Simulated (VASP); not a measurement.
Write the native input for VASP 6.6.1 that does the following.

```
Task                               : single point
Functional                         : B3LYP
Potentials or basis                : VASP PAW PBE potentials, release 64 (Zn, S)
Cutoff                             : 520 eV
k mesh                             : 5 × 5 × 5
Occupations                        : fermi-dirac, width 0.05 eV
Spin                               : no spin polarisation
Dipole correction                  : no
Grid for exact exchange (PRECFOCK) : Normal
Further INCAR settings             : ALGO = Normal; EDIFF = 1e-06; NBANDS = 16
Share of exact exchange            : 0.2
```

Crystal: ZnS.

```
Zn S
1.0
     0.00000    2.66548    2.66548
     2.66548    0.00000    2.66548
     2.66548    2.66548    0.00000
Zn S
1 1
Cartesian
  3.9982 3.9982 3.9982
  0.0000 0.0000 0.0000
```

These files were run (other wordings do the same):

POSCAR

```
ZnS
1.0
    0.0000000000      2.6654820099      2.6654820099
    2.6654820099      0.0000000000      2.6654820099
    2.6654820099      2.6654820099      0.0000000000
Zn S
1 1
Direct
    0.7500000000      0.7500000000      0.7500000000
    0.0000000000      0.0000000000      0.0000000000
```

INCAR.step1

```
SYSTEM = ZnS
ALGO = Normal
EDIFF = 1E-5
ENCUT = 520
GGA = PE
ISIF = 2
ISMEAR = -1
LASPH = .TRUE.
LCHARG = .FALSE.
LREAL = .FALSE.
LWAVE = .TRUE.
NBANDS = 16
NELM = 60
PREC = Accurate
SIGMA = 0.05
```

INCAR.step2

```
SYSTEM = ZnS
AEXX = 0.2
AGGAC = 0.81
AGGAX = 0.72
ALDAC = 0.19
ALGO = Normal
EDIFF = 1E-6
ENCUT = 520
GGA = B3
ISIF = 2
ISMEAR = -1
ISTART = 1
LASPH = .TRUE.
LCHARG = .FALSE.
LHFCALC = .TRUE.
LREAL = .FALSE.
LWAVE = .FALSE.
NBANDS = 16
NELM = 60
PREC = Accurate
PRECFOCK = Normal
SIGMA = 0.05
```

KPOINTS

```
k-points
0
G
  5 5 5
  0 0 0
```

Potentials or basis: VASP PAW PBE potentials, release 64 (Zn, S).

The run is started by

```sh
$ cat potpaw_PBE.64/Zn/POTCAR potpaw_PBE.64/S/POTCAR > POTCAR
$ cp INCAR.step1 INCAR
$ mpirun -np 1 vasp_std > vasp.out
$ cp INCAR.step2 INCAR
$ mpirun -np 1 vasp_std > vasp.out
```

Results of the run:

The pressure is 7.4 GPa and the band gap on the k mesh is 3.87 eV.

Caveat: the cell stands under pressure; the PAW data sets were made with another functional, which shifts forces and pressure a little.

Run time: 7.2 min on 1 thread of Intel(R) Xeon(R) Platinum 8488C (Sapphire Rapids) (shared host), peak memory 0.16 GiB.
